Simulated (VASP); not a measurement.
Write the native input for VASP 6.6.1 that does the following.

```yaml
Task: single point
Functional: PBE
Potentials_or_basis: VASP PAW PBE potentials, release 64 (Ac, C)
Cutoff: 520 eV
k_mesh: 12 × 12 × 12
Occupations: gaussian, width 0.05 eV
Spin: no spin polarisation
Dipole_correction: no
Further_INCAR_settings: ALGO = Normal; EDIFF = 1e-07; NBANDS = 16
```

The structure of AcC2 lies in POSCAR:

```
AcC2
1.0
   -2.0488227844      2.0488227844      3.3989331361
    2.0488227844     -2.0488227844      3.3989331361
    2.0488227844      2.0488227844     -3.3989331361
Ac C
1 2
Direct
    0.0000000000      0.0000000000      0.0000000000
    0.4046730299      0.4046730299      0.0000000000
    0.5953269701      0.5953269701      0.0000000000
```

These files were run (other wordings do the same):

INCAR

```
ALGO     = Normal         # electronic algorithm
EDIFF    = 1E-7           # SCF threshold, eV
ENCUT    = 520            # plane-wave cutoff, eV
GGA      = PE             # functional
ISIF     = 2              # what is computed and relaxed
ISMEAR   = 0              # smearing method
LASPH    = True           # aspherical terms in the spheres
LCHARG   = True           # write CHGCAR
LELF     = True           # ELF
LREAL    = False          # projectors in reciprocal space
LVHAR    = True         
LWAVE    = False          # write WAVECAR
NBANDS   = 16             # bands
NELM     = 100            # most SCF steps
PREC     = Accurate       # precision mode
SIGMA    = 0.05           # smearing width, eV
```

KPOINTS

```
k-points
0
Gamma
  12 12 12
```

Potentials or basis: VASP PAW PBE potentials, release 64 (Ac, C).

Launch:

```bash
$ cat potpaw_PBE.64/Ac/POTCAR potpaw_PBE.64/C/POTCAR > POTCAR
$ mpirun -np 1 vasp_std > vasp.out
```

Results of the run:

```json
{
  "Pressure": "0.0 GPa",
  "Largest force": "0.122 eV/Å",
  "Band gap on the k mesh": "zero (an odd number of electrons rules out a gap without spin polarisation)"
}
```

Caveat: spin-orbit coupling is left out, which moves the levels of the heavy elements; an odd number of electrons without spin polarisation forces a metal; a magnetic or distorted state may lie lower.

Wall time 6.1 min on 1 thread of AMD EPYC 7R43 64-Core Processor (Zen 3), on a shared host, peak memory 0.31 GiB.
